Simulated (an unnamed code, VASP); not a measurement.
ZrS: VASP beside the unnamed code

```
CELL_PARAMETERS angstrom
11.10000 0.00000 0.00000
0.00000 11.40000 0.00000
0.00000 0.00000 9.10000
ATOMIC_POSITIONS crystal
Zr 0.42583 0.43173 0.43695
Zr 0.58514 0.58957 0.45652
S 0.62278 0.39137 0.53582
S 0.38425 0.61855 0.54965
```

Alike in both runs: functional PBE; k mesh 1 × 1 × 1; occupations gaussian, width 0.05 eV; collinear spin.

The unnamed code relaxed the structure, and its values are those at the end. VASP's run is a single point on that final structure, the one shown.

|  | VASP | unnamed code |
| --- | --- | --- |
| version | VASP 6.6.1 | unnamed code |
| potentials or method | VASP PAW PBE potentials, release 64 (Zr_sv, S), cutoff 520 eV | scalar-relativistic, plane waves, PAW |
| valence electrons in the cell | 36 | 36 |

|  | VASP | unnamed code | unnamed code less VASP |
| --- | --- | --- | --- |
| gap on the k mesh at the Fermi level (eV) | 1.13 | 1.13 | +0.001 |
| rms of the force components (eV/Å) | 0.013 | 0.004 | -0.0090 |
| net moment per atom (μB) | 0.00 | 0.00 | 0.000 |

With one functional, cell and mesh, what is left measures potentials, basis and numerics. The unnamed code's warnings: seeded moment not kept, xc potential rough in thin density.

Run times:

|  | VASP | unnamed code |
| --- | --- | --- |
| wall time | not given | 49 s |
| run on | 1 core | 4 threads |
| processor | Intel Xeon Platinum 8488C (Sapphire Rapids) | Intel Xeon Platinum 8375C (Ice Lake) |
| launch command | `mpirun -np 1 vasp_gam > vasp.out` | `dft run input.yaml --threads 4 --pin off --max-ram 11264MiB --backend cpu --events-out ev --progress --plain --runs-dir out` |

Each run was timed once on a shared host, so it is rough. The unnamed code's time covers its whole relaxation, of 14 steps. The unnamed code was a development build.
